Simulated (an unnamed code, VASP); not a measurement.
# Cu2O in VASP and in the unnamed code

```
Cu O
1.0
     4.16465    0.00000    0.00000
     0.00000    4.16465    0.00000
     0.00000    0.00000    4.16465
Cu O
4 2
Direct
  0.25000 0.25000 0.75000
  0.75000 0.25000 0.25000
  0.25000 0.75000 0.25000
  0.75000 0.75000 0.75000
  0.50000 0.50000 0.50000
  0.00000 0.00000 0.00000
```

Alike in both runs: functional LDA; k mesh 12 × 12 × 12; occupations gaussian, width 0.02 eV; no spin polarisation.

The unnamed code relaxed the structure, and its values are those at the end. VASP's run is a single point on that final structure, the one shown.

```csv
,VASP,unnamed code
version,VASP 6.6.1,unnamed code
potentials or method,"VASP PAW LDA potentials, release 64 (Cu, O)","scalar-relativistic, plane waves, PAW"
plane-wave cutoff (eV),600,420
valence electrons in the cell,56,88
```

VASP gave:

```
gap on the k mesh at the Fermi level (eV) : 0.72
least direct gap on the mesh (eV)         : 0.72
pressure (GPa)                            : 1.4
```

**Question.** Which values does the unnamed code return?

**Answer.** gap on the k mesh at the Fermi level (eV): 0.71; least direct gap on the mesh (eV): 0.71; pressure (GPa): 0.0.

The unnamed code warns that its potentials were made for another functional, while VASP's fit it. LDA's correlation is that of Perdew and Zunger in VASP and of Perdew and Wang (1992) in the unnamed code. VASP's potentials hold 56 valence electrons a cell and the unnamed code's 88, so a difference there can come from the potentials and not from the codes.

Time and hardware:

|  | VASP | unnamed code |
| --- | --- | --- |
| wall time | not given | 40 s |
| run on | 1 core | 4 threads |
| processor | virtual AMD Turin | Intel Xeon Platinum 8259CL (Skylake/Cascade Lake) |
| launch command | `mpirun -np 1 vasp_std > vasp.out` | `dft run input.yaml --threads 4 --pin off --max-ram 10240MiB --backend cpu --events-out ev --progress --plain --runs-dir out` |

Each run was timed once on a shared host, so it is rough. The unnamed code's time covers its whole relaxation, of 8 steps. The unnamed code was a development build.
